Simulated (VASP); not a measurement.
# NbH (I4/mmm) in VASP: notebook, part 2 of 2

VASP 6.6.1. The steps go on from the part before.

### Step 3. Single point, r2SCAN+D4

This run uses another cell than the first one, of 10.01 Å³/atom.

The input, POSCAR:

```
NbH
1.0
   -1.5977552022      1.5977552022      1.9606335635
    1.5977552022     -1.5977552022      1.9606335635
    1.5977552022      1.5977552022     -1.9606335635
Nb H
1 1
Direct
    0.0000000000      0.0000000000      0.0000000000
    0.5000000000      0.5000000000      0.0000000000
```

The input, INCAR.step1:

```
SYSTEM = NbH
PREC = Accurate ; ENCUT = 550
ISMEAR = -1 ; SIGMA = 0.15
LREAL = .False. ; LASPH = .True.
NELM = 120 ; NBANDS = 14
GGA = PE ; ALGO = Normal
EDIFF = 1E-5 ; LWAVE = .True.
LCHARG = .False. ; GGA_COMPAT = .False.
```

The input, INCAR.step2:

```
SYSTEM = NbH
PREC = Accurate ; ENCUT = 550
EDIFF = 1E-6 ; ISMEAR = -1
SIGMA = 0.15 ; LREAL = .False.
LASPH = .True. ; NELM = 120
ALGO = Normal ; ISIF = 2
LWAVE = .False. ; LCHARG = .True.
METAGGA = R2SCAN ; LMIXTAU = .True.
IVDW = 13 ; VDW_S6 = 1.0
VDW_S8 = 0.6018749 ; VDW_A1 = 0.51559235
VDW_A2 = 5.77342911 ; LELF = .True.
LVHAR = .True. ; NBANDS = 14
ISTART = 1 ; GGA_COMPAT = .False.
```

The input, KPOINTS:

```
regular mesh
0
Gamma
  12 12 12
  0 0 0
```

Potentials or basis: VASP PAW PBE potentials, release 64 (Nb_sv, H).

Launch:

```sh
cat potpaw_PBE.64/Nb_sv/POTCAR potpaw_PBE.64/H/POTCAR > POTCAR
cp INCAR.step1 INCAR
mpirun -np 1 vasp_std > vasp.out
cp INCAR.step2 INCAR
mpirun -np 1 vasp_std > vasp.out
```

OUTCAR:

```text
SYSTEM = NbH
   PREC = Accurate
   ENCUT = 550
   EDIFF = 1E-6
   ISMEAR = -1
   LREAL = .False.
   LASPH = .True.
   NELM = 120
   ISIF = 2
   METAGGA = R2SCAN
   IVDW = 13
   ISTART = 1

 ion  position               nearest neighbor table
   1  0.000  0.000  0.000-   2 1.96   2 1.96
   2  0.500  0.500  0.000-   1 1.96   1 1.96

  LATTYP: Found a body centered tetragonal cell.
 ALAT       =     3.1955104044
 C/A-ratio  =     1.2271176215

  Lattice vectors:

[... 595 lines left out ...]

  DFT-D4 for vdW energy calculation

  Edisp (eV):   -0.19781

  FORCE on cell =-STRESS in cart. coord.  units (eV):
  Direction    XX          YY          ZZ          XY          YZ          ZX
  --------------------------------------------------------------------------------------
  -------------------------------------------------------------------------------------
  Total      -0.03085    -0.03085    -0.01627     0.00000    -0.00000     0.00000
  in kB      -2.46868    -2.46868    -1.30243     0.00000    -0.00000     0.00000
  external pressure =       -2.08 kB  Pullay stress =        0.00 kB

 VOLUME and BASIS-vectors are now :
 -----------------------------------------------------------------------------
  energy-cutoff  :      550.00
  volume of cell :       20.02
      direct lattice vectors                 reciprocal lattice vectors
    -1.597755202  1.597755202  1.960633564     0.000000000  0.312939053  0.255019607
     1.597755202 -1.597755202  1.960633564     0.312939053  0.000000000  0.255019607
     1.597755202  1.597755202 -1.960633564     0.312939053  0.312939053  0.000000000

 POSITION                                       TOTAL-FORCE (eV/Angst)
 -----------------------------------------------------------------------------------
      0.00000      0.00000      0.00000         0.000000      0.000000     -0.000000
      0.00000      0.00000      1.96063        -0.000000     -0.000000      0.000000
 -----------------------------------------------------------------------------------
    total drift:                               -0.000000      0.000000     -0.000000

  FREE ENERGIE OF THE ION-ELECTRON SYSTEM (eV)
  ---------------------------------------------------
  free  energy   TOTEN  =       -28.8731706552 eV

  energy  without entropy=      -28.8140480222  energy(sigma->0) =      -28.84360934
```

OUTCAR.step1:

```text
SYSTEM = NbH
   PREC = Accurate
   ENCUT = 550
   ISMEAR = -1
   LREAL = .False.
   LASPH = .True.
[... 629 lines left out ...]
      0.00000      0.00000      0.00000         0.000000     -0.000000      0.000000
      0.00000      0.00000      1.96063        -0.000000      0.000000     -0.000000
 -----------------------------------------------------------------------------------
    total drift:                               -0.000000      0.000000      0.000000

  FREE ENERGIE OF THE ION-ELECTRON SYSTEM (eV)
  ---------------------------------------------------
  free  energy   TOTEN  =       -13.9020623747 eV

  energy  without entropy=      -13.8302684081  energy(sigma->0) =      -13.86616539
```

OSZICAR.step1:

```text
N       E                     dE             d eps       ncg     rms          rms(c)
DAV:   1     0.124499723605E+03    0.12450E+03   -0.80486E+03  4572   0.108E+03
DAV:   2    -0.997321042852E+01   -0.13447E+03   -0.12796E+03  5122   0.367E+02
DAV:   3    -0.144485918119E+02   -0.44754E+01   -0.42889E+01  6592   0.610E+01
DAV:   4    -0.147636616194E+02   -0.31507E+00   -0.31410E+00  5920   0.143E+01
DAV:   5    -0.147716450582E+02   -0.79834E-02   -0.79815E-02  6648   0.202E+00    0.801E+00
DAV:   6    -0.139794402782E+02    0.79220E+00   -0.82391E-01  7284   0.112E+01    0.261E+00
DAV:   7    -0.138988026399E+02    0.80638E-01   -0.20668E-01  7928   0.496E+00    0.915E-01
DAV:   8    -0.139020791632E+02   -0.32765E-02   -0.16002E-02  5200   0.147E+00    0.127E-01
DAV:   9    -0.139020644996E+02    0.14664E-04   -0.16965E-03  7398   0.431E-01    0.464E-02
DAV:  10    -0.139020623747E+02    0.21249E-05   -0.40302E-05  5140   0.678E-02
   1 F= -.13902062E+02 E0= -.13866165E+02  d E =-.717940E-01
```

It took 1.9 min on 1 thread of AMD EPYC 9R45 (Zen 5), shared host; peak memory 0.15 GiB.

Results:

* Free energy: -28.8732 eV
* Pressure: -0.2 GPa
* Band gap on the k mesh: zero (bands 7 and 8 overlap by 4.41 eV)
* Dispersion energy per atom: -0.099 eV

Levels at points of the mesh, in eV from the Fermi level:
```tsv
k point	band 5	band 6	band 7	band 8	band 9	band 10
(0.00, 0.00, 0.00)	-10.33	-0.86	-0.86	0.80	1.05	2.14
(0.50, 0.00, 0.00)	-5.35	-4.76	-1.74	0.12	3.45	4.51
(0.50, 0.50, 0.00)	-8.72	-3.64	1.21	3.44	3.90	5.01
(0.50, 0.50, 0.50)	-8.73	-4.01	3.92	4.05	4.48	4.48
```

Caveat: the PAW data sets were made with another functional, which shifts forces and pressure a little.

### Step 4. Single point, r2SCAN

This run uses another cell than the first one, of 10.07 Å³/atom.

The input, POSCAR:

```
NbH
1.0
   -1.5999365205      1.5999365205      1.9677167851
    1.5999365205     -1.5999365205      1.9677167851
    1.5999365205      1.5999365205     -1.9677167851
Nb H
1 1
Direct
    0.0000000000      0.0000000000      0.0000000000
    0.5000000000      0.5000000000      0.0000000000
```

The input, INCAR.step1:

```
SYSTEM = NbH
ALGO = Normal ; EDIFF = 1E-5
ENCUT = 550 ; GGA = PE
GGA_COMPAT = .False. ; ISMEAR = -1
LASPH = .True. ; LCHARG = .False.
LREAL = .False. ; LWAVE = .True.
NBANDS = 14 ; NELM = 120
PREC = Accurate ; SIGMA = 0.15
```

The input, INCAR.step2:

```
SYSTEM = NbH
ALGO = Normal ; EDIFF = 1E-6
ENCUT = 550 ; GGA_COMPAT = .False.
ISIF = 2 ; ISMEAR = -1
ISTART = 1 ; LASPH = .True.
LCHARG = .False. ; LMIXTAU = .True.
LREAL = .False. ; LWAVE = .False.
METAGGA = R2SCAN ; NBANDS = 14
NELM = 120 ; PREC = Accurate
SIGMA = 0.15
```

The input, KPOINTS:

```
k-points
0
Gamma
  12 12 12
  0 0 0
```

Launch:

```sh
cat potpaw_PBE.64/Nb_sv/POTCAR potpaw_PBE.64/H/POTCAR > POTCAR
cp INCAR.step1 INCAR
mpirun -np 1 vasp_std > vasp.out
cp INCAR.step2 INCAR
mpirun -np 1 vasp_std > vasp.out
```

Wall time 2.2 min (1 thread of AMD EPYC 9R45 (Zen 5), shared host); peak memory 0.15 GiB.

The run converged. Its results:

```yaml
Free_energy: -28.6758 eV
Pressure: -0.2 GPa
Band_gap_on_the_k_mesh: zero (bands 7 and 8 overlap by 4.35 eV)
```

Stress tensor (GPa, compression positive):
```
-0.25  0.00  0.00
 0.00 -0.25  0.00
 0.00  0.00 -0.16
```

Levels at points of the mesh, in eV from the Fermi level:
| k point | band 4 | band 5 | band 6 | band 7 | band 8 | band 9 | band 10 | band 11 |
| --- | --- | --- | --- | --- | --- | --- | --- | --- |
| (0.00, 0.00, 0.00) | -31.78 | -10.30 | -0.84 | -0.84 | 0.78 | 1.07 | 2.15 | 10.44 |
| (0.50, 0.00, 0.00) | -31.84 | -5.35 | -4.73 | -1.70 | 0.11 | 3.43 | 4.47 | 7.59 |
| (0.50, 0.50, 0.00) | -31.96 | -8.66 | -3.61 | 1.20 | 3.44 | 3.88 | 4.97 | 8.34 |
| (0.50, 0.50, 0.50) | -32.32 | -8.67 | -3.97 | 3.85 | 4.02 | 4.45 | 4.45 | 8.06 |

Caveat: the PAW data sets were made with another functional, which shifts forces and pressure a little.

### Step 5. Overview

```csv
level,potentials or basis,cell,cutoff (eV),gap on the mesh (eV),pressure (GPa)
LDA,"VASP PAW LDA potentials, release 64 (Nb_sv, H)","a = 2.964 Å, angles 116.0, 116.0, 97.0°, 2 atoms",500,none,-0.2
r2SCAN+D4,"VASP PAW PBE potentials, release 64 (Nb_sv, H)","a = 2.992 Å, angles 115.4, 115.4, 98.1°, 2 atoms",550,none,-0.2
r2SCAN,"VASP PAW PBE potentials, release 64 (Nb_sv, H)","a = 2.999 Å, angles 115.5, 115.5, 98.0°, 2 atoms",550,none,-0.2
```

Alike in all rows: task single point; no spin polarisation; k mesh 12 × 12 × 12; smearing fermi-dirac 0.15 eV.

Caveats: the PAW data sets were made with another functional, which shifts forces and pressure a little (at least some runs).

Total energies depend on the potentials used, so only differences within one code and one set of settings carry meaning.
